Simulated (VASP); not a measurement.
Wanted: the native input for a VASP 6.6.1 run.

| Property | Result |
| --- | --- |
| Task | single point |
| Functional | PBE |
| Potentials or basis | VASP PAW PBE potentials, release 64 (W_sv) |
| Cutoff | 400 eV |
| k mesh | 12 × 12 × 1 |
| Occupations | methfessel-paxton, width 0.1 eV |
| Spin | no spin polarisation |
| Dipole correction | yes |
| Further INCAR settings | ALGO = Normal; EDIFF = 1e-06; NBANDS = 36; NELMDL = -8 |

The structure of W lies in POSCAR:

```
W
1.0
    2.8674683021     -0.0000000080      0.0000000000
   -0.9558227749      2.7034750390      0.0000000000
    0.0000000000      0.0000000000     28.2812012849
W
4
Direct
    0.0008955959      0.9991044041      0.5360319882
    0.5004866465      0.4995133535      0.6122306461
   -0.0000830219      1.0000830219      0.6897148931
    0.5001891324      0.4998108676      0.7630645253
```

The input as run:

INCAR

```
SYSTEM = W
PREC = Accurate
ENCUT = 400
EDIFF = 1E-6
ISMEAR = 1
SIGMA = 0.1
LREAL = .FALSE.
LASPH = .TRUE.
NELM = 120
ALGO = Normal
ISIF = 2
LWAVE = .FALSE.
LCHARG = .FALSE.
LDIPOL = .TRUE.
IDIPOL = 3
DIPOL = 0.5 0.5 0.650
GGA = PE
NBANDS = 36
GGA_COMPAT = .FALSE.
NELMDL = -8
```

KPOINTS

```
regular mesh
0
G
  12 12 1
  0 0 0
```

Potentials or basis: VASP PAW PBE potentials, release 64 (W_sv).

Launch:

```bash
$ cat potpaw_PBE.64/W_sv/POTCAR > POTCAR
$ mpirun -np 1 vasp_std > vasp.out
```

Results of the run:

```yaml
Largest_force: 0.697 eV/Å
Band_gap_on_the_k_mesh: zero (bands 28 and 29 overlap by 1.67 eV)
```

Caveat: spin-orbit coupling is left out, which moves the levels of the heavy elements.

Wall time 7.1 min on 1 thread of AMD EPYC 7R43 64-Core Processor (Zen 3) (shared host), peak memory 0.3 GiB.
